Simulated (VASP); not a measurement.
# AlGa3N2 (P-6m2) in VASP: single point with PBE

Aim: the single point of AlGa3N2 with PBE.

All numbers are computed with VASP 6.6.1; they aren't measurements. Logs are shortened: lines on timing, memory, paths and dates and some standing lists are left out, and cuts for length are marked.

### Step 1. The cell of the first run

The structure is hexagonal, space group P-6m2 (No. 187). The conventional cell has a = 3.010 Å, b = 3.010 Å, c = 9.330 Å, α = 90.00°, β = 90.00°, γ = 120.00°. Al (site symmetry -6m2) has 6 N at 2.16 Å and 2 Ga at 2.59 Å and 6 Al at 3.01 Å within 3.1 Å. Ga (site symmetry 3m) has 3 N at 2.18 Å and 1 Al at 2.59 Å and 9 Ga at 2.71 to 3.01 Å within 3.1 Å. Within 3.6 Å of Ga (site symmetry -6m2) lie 12 Ga at 2.71 to 3.01 Å. Within 3.1 Å of N (site symmetry 3m) lie 3 Al at 2.16 Å and 3 Ga at 2.18 Å and 7 N at 2.56 to 3.01 Å.

The cell was generated, and may not be a known phase.

### Step 2. Single point, PBE

INCAR

```
PREC = Accurate
ENCUT = 600
EDIFF = 1E-6
ISMEAR = 0
SIGMA = 0.15
LREAL = F
LASPH = T
NELM = 120
ALGO = Normal
ISIF = 2
LWAVE = F
LCHARG = T
GGA = PE
LELF = T
LVHAR = T
NBANDS = 35
GGA_COMPAT = F
```

KPOINTS

```
Automatic mesh
0
Gamma
  4 4 2
```

POSCAR

```
AlGa3N2
1.0
    3.0102019226      0.0000000022      0.0000000000
   -1.5051009632      2.6069113344      0.0000000000
    0.0000000000      0.0000000000      9.3298729689
Al Ga N
1 3 2
Direct
    0.6666666667      0.3333333333      0.0000000000
    0.6666666667      0.3333333333      0.2777759094
    0.6666666667      0.3333333333      0.7222240906
    0.0000000000      0.0000000000      0.5000000000
    0.3333333333      0.6666666667      0.8630084661
    0.3333333333      0.6666666667      0.1369915339
```

Potentials or basis: VASP PAW PBE potentials, release 64 (Al, Ga_d, N).

Launch:

```
cat potpaw_PBE.64/Al/POTCAR potpaw_PBE.64/Ga_d/POTCAR potpaw_PBE.64/N/POTCAR > POTCAR
mpirun -np 1 vasp_std > vasp.out
```

OUTCAR:

```text
PREC = Accurate
   ENCUT = 600
   EDIFF = 1E-6
   ISMEAR = 0
   LREAL = F
   LASPH = T
   NELM = 120
   ISIF = 2
   GGA = PE

 ion  position               nearest neighbor table
   1  0.667  0.333  0.000-   5 2.16   6 2.16   5 2.16   6 2.16   5 2.16   6 2.16   2 2.59   3 2.59

   2  0.667  0.333  0.278-   6 2.18   6 2.18   6 2.18   1 2.59   4 2.71   4 2.71   4 2.71
   3  0.667  0.333  0.722-   5 2.18   5 2.18   5 2.18   1 2.59   4 2.71   4 2.71   4 2.71
   4  0.000  0.000  0.500-   2 2.71   3 2.71   2 2.71   3 2.71   2 2.71   3 2.71
   5  0.333  0.667  0.863-   1 2.16   1 2.16   1 2.16   3 2.18   3 2.18   3 2.18
   6  0.333  0.667  0.137-   1 2.16   1 2.16   1 2.16   2 2.18   2 2.18   2 2.18

  LATTYP: Found a hexagonal cell.
 ALAT       =     3.0102019226
 C/A-ratio  =     3.0994176500

  Lattice vectors:

 A1 = (   3.0102019226,   0.0000000022,   0.0000000000)
 A2 = (  -1.5051009632,   2.6069113344,   0.0000000000)
 A3 = (   0.0000000000,   0.0000000000,   9.3298729689)

Analysis of symmetry for initial positions (statically):
=====================================================================
 Subroutine PRICEL returns:
 Original cell was already a primitive cell.

 Routine SETGRP: Setting up the symmetry group for a
 hexagonal supercell.

 Subroutine GETGRP returns: Found 12 space group operations
 (whereof 12 operations were pure point group operations)
 out of a pool of 24 trial point group operations.

The static configuration has the point symmetry D_3h.

Analysis of symmetry for dynamics (positions and initial velocities):
=====================================================================
 Subroutine PRICEL returns:
 Original cell was already a primitive cell.

 Routine SETGRP: Setting up the symmetry group for a
 hexagonal supercell.

 Subroutine GETGRP returns: Found 12 space group operations
 (whereof 12 operations were pure point group operations)
 out of a pool of 24 trial point group operations.

The dynamic configuration has the point symmetry D_3h.

 Subroutine INISYM returns: Found 12 space group operations
 (whereof 12 operations are pure point group operations),
 and found     1 'primitive' translations

----------------------------------------------------------------------------------------

[... 75 lines left out ...]
   ISTART =      0    job   : 0-new  1-cont  2-samecut
   ICHARG =      2    charge: 1-file 2-atom 10-const
   ISPIN  =      1    spin polarized calculation?
   LNONCOLLINEAR =      F non collinear calculations
   LSORBIT =      F    spin-orbit coupling
   LASPH  =      T    aspherical Exc in radial PAW
   ENCUT  =  600.0 eV  44.10 Ry    6.64 a.u.   6.01  6.01 18.63*2*pi/ulx,y,z
   NELM   =    120;   NELMIN=  2; NELMDL= -5     # of ELM steps
   EDIFF  = 0.1E-05   stopping-criterion for ELM
   LREAL  =      F    real-space projection
[... 7 lines left out ...]
   TEBEG  =    0.0;   TEEND  =   0.0 temperature during run
   PSTRESS=    0.0 pullay stress
   NELECT =      52.0000    total number of electrons
   NUPDOWN=      -1.0000    fix difference up-down
   EMIN   =  10.00;   EMAX   =-10.00  energy-range for DOS
   EFERMI =   0.00;   METHOD = LEGACY
   ISMEAR =     0;   SIGMA  =   0.15  broadening in eV -4-tet -1-fermi 0-gaus
   EFERMI_NEDOS =   21; number of points for ismear=-14 and -15
   IALGO  =     38    algorithm
   IMIX   =      4    mixing-type and parameters
     AMIX     =   0.40;   BMIX     =  1.00
     AMIX_MAG =   1.60;   BMIX_MAG =  1.00
  volume/ion in A,a.u.               =      12.20        82.35
  Fermi-wavevector in a.u.,A,eV,Ry     =   1.460641  2.760211 29.027640  2.133471
  Thomas-Fermi vector in A             =   2.577066
   LORBIT       =      0    0 simple, 1 ext, 2 COOP (PROOUT), +10 PAW based schemes
   GGA     = PE    functional components
   LHFCALC =     F    Hartree Fock is set to
   AEXX    =    0.0000 exact exchange contribution
   IVDW    =     0    specifies the selected vdW correction
   LEPSILON=     F    determine dielectric tensor
   LRPA    =     F    only Hartree local field effects (RPA)
 non-spin polarized calculation
 Gauss-broadening in eV      SIGMA  =   0.15
  energy-cutoff  :      600.00
  volume of cell :       73.21
 maximum number of plane-waves:      2468
   NGX = 13   NGY = 13   NGZ = 37

 number of electron      52.0000005 magnetization

 Free energy of the ion-electron system (eV)
  ---------------------------------------------------
  ext. energy  EPLUGINS =         0.00000000
  ---------------------------------------------------
  free energy    TOTEN  =       -29.04822075 eV

  energy without entropy =      -29.02760924  energy(sigma->0) =      -29.03791499

 E-fermi :   8.0899     XC(G=0): -11.8836

 val. band max:        8.0683114887   @ k =   0.2500   0.2500   0.5000
 cond. band min:       8.1903294881   @ k =   0.5000   0.0000   0.0000
 fundamental gap:      0.1220179994
 Fermi energy:         8.0899204718

 k-point     1 :       0.0000    0.0000    0.0000
  band No.  band energies     occupation
      1      -9.3578      2.00000
      2      -8.1744      2.00000
      3      -7.4317      2.00000
      4      -7.3860      2.00000
      5      -7.3831      2.00000
      6      -7.3831      2.00000
[... 293 lines left out ...]
     34      14.5838      0.00000
     35      15.7213      0.00000

------------------------ aborting loop because EDIFF is reached ----------------------------------------

  FORCE on cell =-STRESS in cart. coord.  units (eV):
  Direction    XX          YY          ZZ          XY          YZ          ZX
  --------------------------------------------------------------------------------------
  -------------------------------------------------------------------------------------
  Total       -0.0081960     -0.0081960      0.2301839     -0.0000000      0.0000000      0.0000000
  in kB       -0.1793565     -0.1793565      5.0371851     -0.0000000      0.0000000      0.0000000
  external PRESSURE =       1.5594907 kB  Pullay stress =       0.0000000 kB

 VOLUME and BASIS-vectors are now :
 -----------------------------------------------------------------------------
  energy-cutoff  :      600.00
  volume of cell :       73.21
      direct lattice vectors                 reciprocal lattice vectors
     3.010201923  0.000000002  0.000000000     0.332203628  0.191797854  0.000000000
    -1.505100963  2.606911334  0.000000000    -0.000000000  0.383595708  0.000000000
     0.000000000  0.000000000  9.329872969     0.000000000  0.000000000  0.107182595

 POSITION                                       TOTAL-FORCE (eV/Angst)
 -----------------------------------------------------------------------------------
      1.50510      0.86897      0.00000        -0.000000      0.000000      0.000000
      1.50510      0.86897      2.59161         0.000000      0.000000     -0.050442
      1.50510      0.86897      6.73826         0.000000      0.000000      0.050442
      0.00000      0.00000      4.66494        -0.000000     -0.000000      0.000000
     -0.00000      1.73794      8.05176         0.000000     -0.000000      0.031230
     -0.00000      1.73794      1.27811        -0.000000     -0.000000     -0.031230
 -----------------------------------------------------------------------------------
    total drift:                                0.000000     -0.000000      0.000000

  FREE ENERGIE OF THE ION-ELECTRON SYSTEM (eV)
  ---------------------------------------------------
  free  energy   TOTEN  =       -29.0482207462 eV

  energy  without entropy=      -29.0276092424  energy(sigma->0) =      -29.03791499
```

It took 38 s on 1 thread of Intel Xeon (Emerald Rapids), shared host; peak memory 0.2 GiB.

What came out:

| Item | Value |
| --- | --- |
| Free energy | -29.0482 eV |
| Pressure | 0.2 GPa |
| Largest force | 0.050 eV/Å |
| Band gap on the k mesh | zero (bands 26 and 27 overlap by 1.85 eV) |

Forces in eV/Å, atoms in the order of the input:
```
Al   0.000  0.000  0.000
Ga   0.000  0.000 -0.050
Ga   0.000  0.000  0.050
Ga   0.000  0.000  0.000
N    0.000  0.000  0.031
N    0.000  0.000 -0.031
```

Levels at points of the mesh, in eV from the Fermi level:
```
           k point  band 24  band 25  band 26  band 27  band 28  band 29
(0.00, 0.00, 0.00)    -1.43    -1.43    -0.99     2.96     3.20     7.18
(0.50, 0.00, 0.00)    -3.43    -2.66    -2.32     0.10     0.84     2.23
(0.00, 0.00, 0.50)    -1.43    -1.43     1.04     1.24     4.71     6.43
(0.50, 0.00, 0.50)    -3.26    -2.67    -2.14    -0.45     2.13     2.50
```

Caveat: the k points lie up to 0.60 Å⁻¹ apart, too coarse for converged energies and pressures of a metal.

The gap in the log of VASP goes by the Fermi energy; the results here count the filled bands.